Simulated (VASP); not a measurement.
Wanted: the native input for a VASP 6.6.1 run.

```yaml
Task: electric field gradients
Functional: LDA
Potentials_or_basis: VASP PAW LDA potentials, release 64 (In_d)
Cutoff: 520 eV
k_mesh: 12 × 12 × 14
Occupations: fermi-dirac, width 0.05 eV
Spin: no spin polarisation
Dipole_correction: no
Further_INCAR_settings: ALGO = Normal; EDIFF = 1e-08; NBANDS = 12; ISYM = 0
```

The structure of In lies in POSCAR:

```
In
1.0
   -1.6261500000      1.6261500000      2.5481685000
    1.6261500000     -1.6261500000      2.5481685000
    1.6261500000      1.6261500000     -2.5481685000
In
1
Direct
    0.0000000000      0.0000000000      0.0000000000
```

This cell differs from its parent crystal: zz strain of +3 %.

The input as run:

INCAR

```
PREC     = Accurate       # precision mode
ENCUT    = 520            # plane-wave cutoff, eV
EDIFF    = 1E-8           # SCF threshold, eV
ISMEAR   = -1             # smearing method
SIGMA    = 0.05           # smearing width, eV
LREAL    = False          # projectors in reciprocal space
LASPH    = True           # aspherical terms in the spheres
NELM     = 60             # most SCF steps
ALGO     = Normal         # electronic algorithm
ISIF     = 2              # what is computed and relaxed
LWAVE    = False          # write WAVECAR
LCHARG   = False          # write CHGCAR
GGA      = CA             # functional
LEFG     = True         
ISYM     = 0            
NBANDS   = 12             # bands
```

KPOINTS

```
Automatic mesh
0
Gamma
  12 12 14
```

Potentials or basis: VASP PAW LDA potentials, release 64 (In_d).

The run is started by

```console
$ cat potpaw_LDA.64/In_d/POTCAR > POTCAR
$ mpirun -np 1 vasp_std > vasp.out
```

Results of the run:

The pressure is -3.5 GPa and the band gap on the k mesh is zero (an odd number of electrons rules out a gap without spin polarisation). The largest electric field gradient by atom is In +25.8 V/Å².

Caveat: the cell differs from its parent crystal (zz strain of +3 %); the cell stands under tension; without QUAD_EFG the Cq values of the log hold for a quadrupole moment of 1 mb, not for the nuclei; spin-orbit coupling is left out, which moves the levels of the heavy elements.

It took 2.3 min on 1 thread of Intel(R) Xeon(R) 6975P-C (Granite Rapids), with other jobs on the host, peak memory 0.4 GiB.
